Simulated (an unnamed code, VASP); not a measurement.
# Ru5Rh: VASP beside the unnamed code

The input INCAR:

```
PREC = Accurate ; ENCUT = 520
EDIFF = 1E-6 ; ISMEAR = -1
SIGMA = 0.08 ; LREAL = F
LASPH = T ; NELM = 100
ALGO = Normal ; ISIF = 2
LWAVE = F ; LCHARG = F
LDIPOL = T ; IDIPOL = 3
DIPOL = 0.5 0.5 0.500 ; GGA = CA
NBANDS = 52
```

KPOINTS

```
Automatic mesh
0
Gamma
  14 9 1
```

File POSCAR:

```
Ru5Rh
1.0
    2.6749329043      0.0000000000      0.0000000000
    0.0000000000      4.2243485903      0.0000000000
    0.0000000000      0.0000000000     21.4053000000
Rh Ru
1 5
Direct
    0.7500000000      0.7500000000      0.3798673069
    0.2500000000      0.2500000000      0.4094005240
    0.2500000000      0.7500000000      0.4830429370
    0.7500000000      0.2500000000      0.5169570628
    0.7500000000      0.7500000000      0.5905994758
    0.2500000000      0.2500000000      0.6201326934
```

Input for the unnamed code:

```yaml
crystal:
  lattice:
    - [2.6749329043, 0.0, 0.0]
    - [0.0, 4.2243485903, 0.0]
    - [0.0, 0.0, 21.4053]
  atoms:
    - { symbol: Rh, position: [0.75, 0.75, 0.3798673069] }
    - { symbol: Ru, position: [0.25, 0.25, 0.409400524] }
    - { symbol: Ru, position: [0.25, 0.75, 0.483042937] }
    - { symbol: Ru, position: [0.75, 0.25, 0.5169570628] }
    - { symbol: Ru, position: [0.75, 0.75, 0.5905994758] }
    - { symbol: Ru, position: [0.25, 0.25, 0.6201326934] }
kpoints:
  mp_grid: { grid: [14, 9, 1] }
scf:
  occupations: { method: fermi_dirac, width: 0.08 }
hamiltonian:
  xc: lda
  pseudopotentials: { kind: all_electron, lapw: { basis_error: 0.001 } }
output:
  forces: true
  stress: true
  eigenvalues: true
efield:
  axis: 3
  amplitude: 0
  dipole_correction: true
```

Alike in both runs: task single point; functional LDA; k mesh 14 × 9 × 1; occupations fermi-dirac, width 0.08 eV; no spin polarisation.

|  | VASP | unnamed code |
| --- | --- | --- |
| version | VASP 6.6.1 | unnamed code |
| potentials or method | VASP PAW LDA potentials, release 64 (Rh_pv, Ru_pv), cutoff 520 eV | all-electron LAPW, scalar-relativistic |

|  | VASP | unnamed code | unnamed code less VASP |
| --- | --- | --- | --- |
| rms of the force components (eV/Å) | 0.164 | 0.162 | -0.0019 |

LDA's correlation is that of Perdew and Zunger in VASP and of Perdew and Wang (1992) in the unnamed code. Atom by atom the forces differ by 0.021 eV/Å (rms over components). The unnamed code ran all-electron here, and VASP with PAW potentials.

Run times:

- unnamed code: 7.6 min of wall time on 2 threads of an Arm Neoverse V2, started by `dft run input.yaml --threads 2 --pin off --max-ram 4096MiB --backend cpu --events-out ev --progress --plain --runs-dir out`.

Each time is that of a single run on a shared host, so it is rough. A time includes anything else that the run computed. The unnamed code was a development build.
